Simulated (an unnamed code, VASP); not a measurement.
## SnO2: VASP beside the unnamed code

Contents of POSCAR:

```
SnO2
1.0
   -1.8539208298      1.8539208298      4.9408330902
    1.8539208298     -1.8539208298      4.9408330902
    1.8539208298      1.8539208298     -4.9408330902
Sn O
2 4
Direct
    0.0000000000      0.0000000000      0.0000000000
    0.7500000000      0.2500000000      0.5000000000
    0.7986385814      0.7986385814      0.0000000000
    0.2013614186      0.2013614186      0.0000000000
    0.9513614186      0.4513614186      0.5000000000
    0.5486385814      0.0486385814      0.5000000000
```

The input INCAR.step1:

```
PREC = Accurate
ENCUT = 520
ISMEAR = 0
SIGMA = 0.1
LREAL = F
LASPH = T
NELM = 80
NBANDS = 35
GGA = PE
ALGO = Normal
EDIFF = 1E-4
LWAVE = T
LCHARG = F
```

Contents of INCAR.step2:

```
PREC = Accurate
ENCUT = 520
EDIFF = 1E-6
ISMEAR = 0
SIGMA = 0.1
LREAL = F
LASPH = T
NELM = 80
ALGO = Normal
ISIF = 2
LWAVE = F
LCHARG = T
METAGGA = R2SCAN
LMIXTAU = T
LELF = T
LVHAR = T
NBANDS = 35
ISTART = 1
```

File KPOINTS:

```
Automatic mesh
0
Gamma
  6 6 6
```

Input for the unnamed code:

```yaml
crystal:
  lattice:
    - [-1.8539208298, 1.8539208298, 4.9408330902]
    - [1.8539208298, -1.8539208298, 4.9408330902]
    - [1.8539208298, 1.8539208298, -4.9408330902]
  atoms:
    - { symbol: Sn, position: [0.0, 0.0, 0.0] }
    - { symbol: Sn, position: [0.75, 0.25, 0.5] }
    - { symbol: O, position: [0.7986385814, 0.7986385814, 0.0] }
    - { symbol: O, position: [0.2013614186, 0.2013614186, 0.0] }
    - { symbol: O, position: [0.9513614186, 0.4513614186, 0.5] }
    - { symbol: O, position: [0.5486385814, 0.0486385814, 0.5] }
basis:
  ecutwfc: 500
kpoints:
  mp_grid: { grid: [6, 6, 6] }
hamiltonian:
  xc: r2scan
scf:
  occupations: { method: gaussian, width: 0.1 }
output:
  forces: true
  stress: true
  eigenvalues: true
```

Alike in both runs: task single point; functional r2SCAN; k mesh 6 × 6 × 6; occupations gaussian, width 0.1 eV; no spin polarisation.

```csv
,VASP,unnamed code
version,VASP 6.6.1,unnamed code
potentials or method,"VASP PAW PBE potentials, release 64 (Sn_d, O), cutoff 520 eV","scalar-relativistic, plane waves, PAW"
valence electrons in the cell,52,52
```

```tsv
	VASP	unnamed code	unnamed code less VASP
gap on the k mesh at the Fermi level (eV)	4.39	4.33	-0.057
least direct gap on the mesh (eV)	5.04	4.99	-0.047
rms of the force components (eV/Å)	0.506	0.479	-0.0269
```

VASP's potentials were made for PBE, not for r2SCAN. Atom by atom the forces differ by 0.027 eV/Å (rms over components).

How long it took:

|  | VASP | unnamed code |
| --- | --- | --- |
| wall time | not given | 4.8 s |
| run on | 1 core | 1 thread |
| processor | Intel Xeon 6975P-C (Granite Rapids) | Intel Xeon 6975P-C (Granite Rapids) |
| launch command | `mpirun -np 1 vasp_std > vasp.out` | `dft run input.yaml --threads 1 --pin off --max-ram 2560MiB --backend cpu --events-out ev --progress --plain --runs-dir out` |

Each run was timed once on a host shared with other jobs, which can slow it. A time includes anything else that the run computed. The unnamed code was a development build. These times show the scale of the cost.
